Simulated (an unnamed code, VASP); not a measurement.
## One calculation of TiO2, two programs

```
Ti O
1.0
    -1.90896    1.90896    4.88784
     1.90896   -1.90896    4.88784
     1.90896    1.90896   -4.88784
Ti O
2 4
Direct
  0.00000 0.00000 0.00000
  0.75000 0.25000 0.50000
  0.20532 0.20532 0.00000
  0.95532 0.45532 0.50000
  0.54468 0.04468 0.50000
  0.79468 0.79468 0.00000
```

Alike in both runs: functional PBE; k mesh 8 × 8 × 8; occupations gaussian, width 0.02 eV; no spin polarisation; Hubbard terms Ti d U = 4.0 eV.

The unnamed code relaxed the structure, and its values are those at the end. VASP's run is a single point on that final structure, the one shown.

|  | VASP | unnamed code |
| --- | --- | --- |
| version | VASP 6.6.1 | unnamed code |
| potentials or method | VASP PAW PBE potentials, release 64 (Ti_sv, O) | scalar-relativistic, plane waves, PAW |
| plane-wave cutoff (eV) | 520 | 420 |
| valence electrons in the cell | 48 | 48 |

```csv
,VASP,unnamed code,unnamed code less VASP
gap on the k mesh at the Fermi level (eV),2.68,2.64,-0.039
least direct gap on the mesh (eV),2.95,2.91,-0.041
pressure (GPa),4.2,0.0,-4.18
rms of the force components (eV/Å),0.069,0.002,-0.0672
```

The programs project onto different local orbitals, so the same U acts differently, and such runs can settle in different states.

Cost of the runs:

|  | unnamed code | VASP |
| --- | --- | --- |
| wall time | 19 s | not given |
| run on | 2 threads | 1 core |
| processor | Arm Neoverse V2 | Intel Xeon Platinum 8259CL (Skylake/Cascade Lake) |
| launch command | `dft run input.yaml --threads 2 --pin off --max-ram 5120MiB --backend cpu --events-out ev --progress --plain --runs-dir out` | `mpirun -np 1 vasp_std > vasp.out` |

Each time is that of a single run on a host shared with other jobs, which can slow it. The unnamed code's time covers its whole relaxation, of 4 steps. The unnamed code was a development build. These times show the scale of the cost.
